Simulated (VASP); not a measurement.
# Ru in VASP: single point with PBE

Aim: the single point of Ru with PBE.

Program: VASP 6.6.1. These are calculated values, not measurements. Logs are shortened: lines on timing, memory, paths and dates and some standing lists are left out, and cuts for length are marked.

## (1) The cell of the first run

The cell holds a slab with vacuum, 12 atoms: a = 5.570 Å, b = 5.570 Å, c = 24.576 Å, α = 90.00°, β = 90.00°, γ = 120.00°.

## (2) Single point, PBE

INCAR

```
ALGO = Normal ; DIPOL = 0.5 0.5 0.638
EDIFF = 1E-6 ; ENCUT = 400
GGA = PE ; GGA_COMPAT = F
IDIPOL = 3 ; ISIF = 2
ISMEAR = 1 ; LASPH = T
LCHARG = F ; LDIPOL = T
LREAL = F ; LWAVE = F
NBANDS = 96 ; NELM = 120
NELMDL = -8 ; PREC = Accurate
SIGMA = 0.1
```

KPOINTS

```
k-points
0
Gamma
  9 9 1
```

POSCAR

```
Ru
1.0
   -0.0000000292      5.5699374420      0.0000000000
   -4.8237073077     -2.7849687463      0.0000000000
    0.0000000000      0.0000000000     24.5759641797
Ru
12
Direct
    0.6666666667      0.6666666667      0.5619691853
    0.6735830022      0.1618962410      0.5492621577
    0.1549799054      0.6597503311      0.5492621577
    0.1714370923      0.1783534279      0.5492621577
    0.8357490812      0.4929371229      0.6406378273
    0.8403962104      0.0094786250      0.6406378273
    0.3238547083      0.4975842521      0.6406378273
    0.3333333333      0.0000000000      0.6386547219
    0.6666666667      0.6666666667      0.7216617387
    0.6577904951      0.1601338649      0.7221207618
    0.1690100365      0.6755428383      0.7221207618
    0.1731994684      0.1643232968      0.7221207618
```

Potentials or basis: VASP PAW PBE potentials, release 64 (Ru_pv).

Command:

```bash
> cat potpaw_PBE.64/Ru_pv/POTCAR > POTCAR
> mpirun -np 1 vasp_std > vasp.out
```

OUTCAR:

```text
EDIFF = 1E-6
   ENCUT = 400
   GGA = PE
   ISIF = 2
   ISMEAR = 1
   LASPH = T
   LREAL = F
   NELM = 120
   NELMDL = -8
   PREC = Accurate

 ion  position               nearest neighbor table
   1  0.667  0.667  0.562-   5 2.54   6 2.54   7 2.54   3 2.76   2 2.76   4 2.76   4 2.85   2 2.85
                             3 2.85
   2  0.674  0.162  0.549-   6 2.72   4 2.73   3 2.73   8 2.74   5 2.76   1 2.76   4 2.84   3 2.84
                             1 2.85
   3  0.155  0.660  0.549-   5 2.72   2 2.73   4 2.73   8 2.74   7 2.76   1 2.76   2 2.84   4 2.84
                             1 2.85
   4  0.171  0.178  0.549-   7 2.72   2 2.73   3 2.73   8 2.74   6 2.76   1 2.76   2 2.84   3 2.84
                             1 2.85
   5  0.836  0.493  0.641-   1 2.54  10 2.57  11 2.57   9 2.59   7 2.71   6 2.71   3 2.72   2 2.76
                             8 2.77   8 2.80   7 2.86   6 2.86
   6  0.840  0.009  0.641-   1 2.54  12 2.57  10 2.57   9 2.59   7 2.71   5 2.71   2 2.72   4 2.76
                             8 2.77   8 2.80   7 2.86   5 2.86
   7  0.324  0.498  0.641-   1 2.54  11 2.57  12 2.57   9 2.59   5 2.71   6 2.71   4 2.72   3 2.76
                             8 2.77   8 2.80   5 2.86   6 2.86
   8  0.333  0.000  0.639-  12 2.58  11 2.58  10 2.58   2 2.74   4 2.74   3 2.74   6 2.77   5 2.77
                             7 2.77   6 2.80   5 2.80   7 2.80
   9  0.667  0.667  0.722-   5 2.59   6 2.59   7 2.59  11 2.77  10 2.77  12 2.77  12 2.80  11 2.80
                            10 2.80
  10  0.658  0.160  0.722-   5 2.57   6 2.57   8 2.58  11 2.71  12 2.71   9 2.77   9 2.80  12 2.86
                            11 2.86
  11  0.169  0.676  0.722-   7 2.57   5 2.57   8 2.58  12 2.71  10 2.71   9 2.77   9 2.80  10 2.86
                            12 2.86
  12  0.173  0.164  0.722-   6 2.57   7 2.57   8 2.58  11 2.71  10 2.71   9 2.77   9 2.80  10 2.86
                            11 2.86

  LATTYP: Found a hexagonal cell.
 ALAT       =     5.5699374420
 C/A-ratio  =     4.4122513826

  Lattice vectors:

 A1 = (  -0.0000000292,   5.5699374420,   0.0000000000)
 A2 = (  -4.8237073077,  -2.7849687463,   0.0000000000)
 A3 = (   0.0000000000,   0.0000000000,  24.5759641797)

Analysis of symmetry for initial positions (statically):
=====================================================================
 Subroutine PRICEL returns:
 Original cell was already a primitive cell.

 Routine SETGRP: Setting up the symmetry group for a
 hexagonal supercell.

 Subroutine GETGRP returns: Found  3 space group operations
 (whereof  1 operations were pure point group operations)
 out of a pool of 24 trial point group operations.

The static configuration has the point symmetry C_1 .
 The point group associated with its full space group is C_3 .

Analysis of symmetry for dynamics (positions and initial velocities):
=====================================================================
 Subroutine PRICEL returns:
 Original cell was already a primitive cell.

 Routine SETGRP: Setting up the symmetry group for a
 hexagonal supercell.

 Subroutine GETGRP returns: Found  3 space group operations
 (whereof  1 operations were pure point group operations)
 out of a pool of 24 trial point group operations.

The dynamic configuration has the point symmetry C_1 .
 The point group associated with its full space group is C_3 .

 Subroutine INISYM returns: Found  3 space group operations
 (whereof  1 operations are pure point group operations),
 and found     1 'primitive' translations

----------------------------------------------------------------------------------------

                                     Primitive cell

  volume of cell :     660.3008

  direct lattice vectors                    reciprocal lattice vectors
    -0.000000029  5.569937442  0.000000000    -0.103654714  0.179535230  0.000000000
    -4.823707308 -2.784968746  0.000000000    -0.207309427 -0.000000001  0.000000000
     0.000000000  0.000000000 24.575964180     0.000000000  0.000000000  0.040690163

  length of vectors
     5.569937442  5.569937442 24.575964180     0.207309427  0.207309427  0.040690163

  position of ions in fractional coordinates (direct lattice)
     0.666666667  0.666666667  0.561969185
     0.673583002  0.161896241  0.549262158
     0.154979905  0.659750331  0.549262158
     0.171437092  0.178353428  0.549262158
     0.835749081  0.492937123  0.640637827
     0.840396210  0.009478625  0.640637827
     0.323854708  0.497584252  0.640637827
     0.333333333  0.000000000  0.638654722
     0.666666667  0.666666667  0.721661739
     0.657790495  0.160133865  0.722120762
     0.169010036  0.675542838  0.722120762
     0.173199468  0.164323297  0.722120762

  ion indices of the primitive-cell ions
   primitive index   ion index
                 1           1
                 2           2
                 3           3
                 4           4
                 5           5
                 6           6
                 7           7
                 8           8
                 9           9
                10          10
                11          11
                12          12

----------------------------------------------------------------------------------------

 KPOINTS: k-points

Automatic generation of k-mesh.
 Grid dimensions read from file:
 generate k-points for:    9    9    1

 Generating k-lattice:

  Cartesian coordinates                     Fractional coordinates (reciprocal lattice)
    -0.011517190  0.019948359  0.000000000     0.111111111 -0.000000000  0.000000000
    -0.023034381 -0.000000000  0.000000000     0.000000000  0.111111111  0.000000000
     0.000000000  0.000000000  0.040690163     0.000000000  0.000000000  1.000000000

  Length of vectors
     0.023034381  0.023034381  0.040690163

  Shift w.r.t. Gamma in fractional coordinates (k-lattice)
     0.000000000  0.000000000  0.000000000

 Subroutine IBZKPT returns following result:
 ===========================================

 Found     15 irreducible k-points:

 Following reciprocal coordinates:
            Coordinates               Weight
  0.000000  0.000000  0.000000      1.000000
  0.111111 -0.000000  0.000000      6.000000
  0.222222  0.000000  0.000000      6.000000
  0.333333  0.000000  0.000000      6.000000
  0.444444  0.000000  0.000000      6.000000
  0.111111  0.111111  0.000000      6.000000
  0.222222  0.111111  0.000000      6.000000
 -0.222222  0.333333  0.000000      6.000000
  0.333333  0.111111  0.000000      6.000000
 -0.333333  0.444444  0.000000      6.000000
  0.444444  0.111111  0.000000      6.000000
  0.222222  0.222222  0.000000      6.000000
  0.333333  0.222222  0.000000      6.000000
 -0.333333 -0.444444  0.000000      6.000000
  0.333333  0.333333  0.000000      2.000000
   k-points           NKPTS =     15   k-points in BZ     NKDIM =     15   number of bands    NBANDS=     96
   number of dos      NEDOS =    301   number of ions     NIONS =     12
   total plane-waves  NPLWV = 207360
   dimension x,y,z NGX =    36 NGY =   36 NGZ =  160
   dimension x,y,z NGXF=    72 NGYF=   72 NGZF=  320
   ions per type =              12
   NGX,Y,Z   is equivalent  to a cutoff of  10.74, 10.74, 10.82 a.u.
   NGXF,Y,Z  is equivalent  to a cutoff of  21.49, 21.49, 21.65 a.u.
 SYSTEM =  unknown system
   PREC   = accura    normal or accurate (medium, high low for compatibility)
   ISTART =      0    job   : 0-new  1-cont  2-samecut
   ICHARG =      2    charge: 1-file 2-atom 10-const
   ISPIN  =      1    spin polarized calculation?
   LNONCOLLINEAR =      F non collinear calculations
   LSORBIT =      F    spin-orbit coupling
   LASPH  =      T    aspherical Exc in radial PAW
   ENCUT  =  400.0 eV  29.40 Ry    5.42 a.u.   9.08  9.08 40.08*2*pi/ulx,y,z
   NELM   =    120;   NELMIN=  2; NELMDL= -8     # of ELM steps
   EDIFF  = 0.1E-05   stopping-criterion for ELM
   LREAL  =      F    real-space projection
   EDIFFG = 0.1E-04   stopping-criterion for IOM
   NSW    =      0    number of steps for IOM
   IBRION =     -1    ionic relax: 0-MD 1-quasi-New 2-CG
   NFREE  =      0    steps in history (QN), initial steepest desc. (CG)
   ISIF   =      2    stress and relaxation
   ISYM   =      2    0-nonsym 1-usesym 2-fastsym
   POTIM  = 0.5000    time-step for ionic-motion
   TEBEG  =    0.0;   TEEND  =   0.0 temperature during run
   PSTRESS=    0.0 pullay stress
   NELECT =     168.0000    total number of electrons
   NUPDOWN=      -1.0000    fix difference up-down
   EMIN   =  10.00;   EMAX   =-10.00  energy-range for DOS
   EFERMI =   0.00;   METHOD = LEGACY
   ISMEAR =     1;   SIGMA  =   0.10  broadening in eV -4-tet -1-fermi 0-gaus
   EFERMI_NEDOS =   21; number of points for ismear=-14 and -15
   IALGO  =     38    algorithm
   IMIX   =      4    mixing-type and parameters
     AMIX     =   0.40;   BMIX     =  1.00
     AMIX_MAG =   1.60;   BMIX_MAG =  1.00
  volume/ion in A,a.u.               =      55.03       371.33
  Fermi-wavevector in a.u.,A,eV,Ry     =   1.037363  1.960331 14.641521  1.076121
  Thomas-Fermi vector in A             =   2.171797
   LORBIT       =      0    0 simple, 1 ext, 2 COOP (PROOUT), +10 PAW based schemes
   GGA     = PE    functional components
   LHFCALC =     F    Hartree Fock is set to
   AEXX    =    0.0000 exact exchange contribution
   IVDW    =     0    specifies the selected vdW correction
   LEPSILON=     F    determine dielectric tensor
   LRPA    =     F    only Hartree local field effects (RPA)
 non-spin polarized calculation
 Methfessel and Paxton  Order N= 1 SIGMA  =   0.10
  energy-cutoff  :      400.00
  volume of cell :      660.30
 maximum number of plane-waves:     12033
   NGX = 19   NGY = 19   NGZ = 81

 dipolmoment           0.000000      0.000000      0.170878 electrons x Angstroem

 number of electron     168.0000045 magnetization

 dipolmoment           0.000000      0.000000     -0.020683 electrons x Angstroem

 Free energy of the ion-electron system (eV)
  ---------------------------------------------------
  ext. energy  EPLUGINS =         0.00000000
  ---------------------------------------------------
  free energy    TOTEN  =      -101.26055201 eV

  energy without entropy =     -101.26146153  energy(sigma->0) =     -101.26085519

 E-fermi :  -0.4407     XC(G=0):  -4.4186

 val. band max:       -0.4541195640   @ k =   0.4444   0.0000   0.0000
 cond. band min:      -0.4314143678   @ k =   0.3333   0.0000   0.0000
 fundamental gap:      0.0227051962
 Fermi energy:        -0.4407455915

 k-point     1 :       0.0000    0.0000    0.0000
  band No.  band energies     occupation
      1     -44.1846      2.00000
      2     -44.0651      2.00000
      3     -44.0651      2.00000
      4     -44.0253      2.00000
      5     -43.9247      2.00000
      6     -43.9247      2.00000
[... 88 lines left out ...]
     95       1.1485     -0.00000
     96       1.1486     -0.00000

 k-point     2 :       0.1111   -0.0000    0.0000
  band No.  band energies     occupation
      1     -44.1733      2.00000
      2     -44.0553      2.00000
      3     -44.0526      2.00000
      4     -44.0192      2.00000
      5     -43.9245      2.00000
      6     -43.9220      2.00000
[... 1276 lines left out ...]
     95       0.3200     -0.00000
     96       0.4260     -0.00000

 k-point    15 :       0.3333    0.3333    0.0000
  band No.  band energies     occupation
      1     -44.0109      2.00000
      2     -44.0028      2.00000
      3     -43.9311      2.00000
      4     -43.9123      2.00000
      5     -43.9027      2.00000
      6     -43.8583      2.00000
[... 88 lines left out ...]
     95       0.2119     -0.00000
     96       0.3672     -0.00000

------------------------ aborting loop because EDIFF is reached ----------------------------------------

 vacuum level on the upper side and lower side of the slab       (xc-potential included)        -0.211        -0.075

  FORCE on cell =-STRESS in cart. coord.  units (eV):
  Direction    XX          YY          ZZ          XY          YZ          ZX
  --------------------------------------------------------------------------------------
  -------------------------------------------------------------------------------------
  Total      -26.0310063    -26.0310063     -7.4029779      0.0000005      0.0000000     -0.0000000
  in kB      -63.1625577    -63.1625577    -17.9628485      0.0000012      0.0000000     -0.0000000
  external PRESSURE =     -48.0959880 kB  Pullay stress =       0.0000000 kB

 VOLUME and BASIS-vectors are now :
 -----------------------------------------------------------------------------
  energy-cutoff  :      400.00
  volume of cell :      660.30
      direct lattice vectors                 reciprocal lattice vectors
    -0.000000029  5.569937442  0.000000000    -0.103654714  0.179535230  0.000000000
    -4.823707308 -2.784968746  0.000000000    -0.207309427 -0.000000001  0.000000000
     0.000000000  0.000000000 24.575964180     0.000000000  0.000000000  0.040690163

 POSITION                                       TOTAL-FORCE (eV/Angst)
 -----------------------------------------------------------------------------------
     -3.21580      1.85665     13.81093         0.000000      0.000000     -1.645350
     -0.78094      3.30094     13.49865        -0.144106      0.015481      1.630917
     -3.18244     -0.97416     13.49865         0.085460      0.117059      1.630917
     -0.86032      0.45819     13.49865         0.058646     -0.132540      1.630917
     -2.37778      3.28226     15.74429         0.129851      0.318945     -1.017250
     -0.04572      4.65456     15.74429        -0.341140     -0.047018     -1.017250
     -2.40020      0.41809     15.74429         0.211289     -0.271927     -1.017250
     -0.00000      1.85665     15.69556         0.000000      0.000000     -0.917402
     -3.21580      1.85665     17.73553         0.000000      0.000000      0.089141
     -0.77244      3.21788     17.74681        -0.035255     -0.022867      0.210870
     -3.25862     -0.93999     17.74681        -0.002176      0.041965      0.210870
     -0.79265      0.50707     17.74681         0.037430     -0.019098      0.210870
 -----------------------------------------------------------------------------------
    total drift:                               -0.000002     -0.000001      0.001354

  FREE ENERGIE OF THE ION-ELECTRON SYSTEM (eV)
  ---------------------------------------------------
  free  energy   TOTEN  =      -101.2605520135 eV

  energy  without entropy=     -101.2614615307  energy(sigma->0) =     -101.26085519

 vacuum level on the upper side and lower side of the slab         4.228         4.367
```

Run time: 35 min. Hardware: 1 thread of Intel Xeon 8259CL, shared host; peak memory 0.72 GiB.

Results:

* Free energy: -101.2606 eV
* Largest force: 1.645 eV/Å
* Band gap on the k mesh: zero (bands 84 and 85 overlap by 0.71 eV)

Forces on the atoms (eV/Å):
```
Ru   0.000  0.000 -1.645
Ru  -0.144  0.015  1.631
Ru   0.085  0.117  1.631
Ru   0.059 -0.133  1.631
Ru   0.130  0.319 -1.017
Ru  -0.341 -0.047 -1.017
Ru   0.211 -0.272 -1.017
Ru   0.000  0.000 -0.917
Ru   0.000  0.000  0.089
Ru  -0.035 -0.023  0.211
Ru  -0.002  0.042  0.211
Ru   0.037 -0.019  0.211
```

The gap in the log of VASP goes by the Fermi energy; the results here count the filled bands.